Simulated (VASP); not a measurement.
Input of a VASP 6.6.1 run:

INCAR

```
SYSTEM = GaC18
PREC     = Accurate       ! precision mode
ENCUT    = 520            ! plane-wave cutoff, eV
EDIFF    = 1E-6           ! SCF threshold, eV
ISMEAR   = 0              ! smearing method
SIGMA    = 0.02           ! smearing width, eV
LREAL    = Auto         
LASPH    = .TRUE.         ! aspherical terms in the spheres
NELM     = 150            ! most SCF steps
ALGO     = Normal         ! electronic algorithm
ISIF     = 2              ! what is computed and relaxed
LWAVE    = .FALSE.        ! write WAVECAR
LCHARG   = .TRUE.         ! write CHGCAR
ISPIN    = 2              ! spin polarisation
MAGMOM   = 0 0 0 0 0 0 0 0 0 0 0 0 0 0 0 0 0 0 0 ! initial moments
LORBIT   = 11             ! projections on sites
GGA      = CA             ! functional
LELF     = .TRUE.         ! ELF
LVHAR    = .TRUE.       
NBANDS   = 62             ! bands
```

File KPOINTS:

```
Automatic mesh
0
G
  2 2 1
  0 0 0
```

The input POSCAR:

```
GaC18
1.0
    7.3980000000      0.0000000000      0.0000000000
   -3.6990000000      6.4068560000      0.0000000000
    0.0000000000      0.0000000000     12.0000000000
C Ga
18 1
Direct
   -0.0063171164     -0.0050689449      0.0801974167
    0.2165894699      0.1071719108      0.0825921667
   -0.0063672432      0.3302065787      0.0820315000
    0.2159020964      0.4405065449      0.0831452500
   -0.0068083108      0.6619454222      0.0833145833
    0.2153640511      0.7732504055      0.0831123333
    0.3266680974     -0.0045783767      0.0833145833
    0.5482690176      0.1068859672      0.0830632500
    0.3269765234      0.3292625900      0.0829910000
    0.5487439440      0.4398698831      0.0831993333
    0.3263050033      0.6623072221      0.0835306667
    0.5481053461      0.7727108273      0.0831447500
    0.6584075681     -0.0050180619      0.0820313333
    0.8815134764      0.1070988641      0.0784747500
    0.6596392625      0.3289749294      0.0827625833
    0.8817288662      0.4403449992      0.0830637500
    0.6593523932      0.6616374709      0.0829910833
    0.8814425379      0.7720248434      0.0825923333
    0.9236179307      1.0650328336      0.2619467500
```

Potentials or basis: VASP PAW LDA potentials, release 64 (C, Ga_d).

The run is started by

```sh
$ cat potpaw_LDA.64/C/POTCAR potpaw_LDA.64/Ga_d/POTCAR > POTCAR
$ mpirun -np 1 vasp_std > vasp.out
```

Q: Estimate the largest force.

A: 0.038 eV/Å.

Q: Estimate the net moment.

A: 0.00 μB per cell.

Forces in eV/Å, atoms in the order of the input:
```
C   -0.027  0.016 -0.005
C    0.030  0.024  0.002
C    0.004  0.038  0.000
C   -0.001 -0.022 -0.001
C    0.017 -0.001  0.000
C   -0.011 -0.005  0.000
C    0.003 -0.018  0.000
C    0.004  0.020 -0.001
C   -0.015 -0.004 -0.002
C    0.005  0.002  0.002
C   -0.014  0.001  0.001
C    0.023  0.001 -0.002
C   -0.023 -0.017  0.003
C    0.015 -0.006 -0.021
C    0.018 -0.002 -0.004
C   -0.013 -0.008  0.002
C   -0.011  0.022  0.001
C   -0.017 -0.033  0.002
Ga   0.014 -0.008  0.022
```

Caveat: the k points lie up to 0.49 Å⁻¹ apart; there is no dipole correction, which matters where the two faces differ; no moment was typed at the start, so none could form.

Run time: the LDA single point behind this (19 atoms in its input) took 9 min of wall time on one MPI rank of Intel Xeon 6975P-C (Granite Rapids). The host was shared with other jobs, which can slow a run.
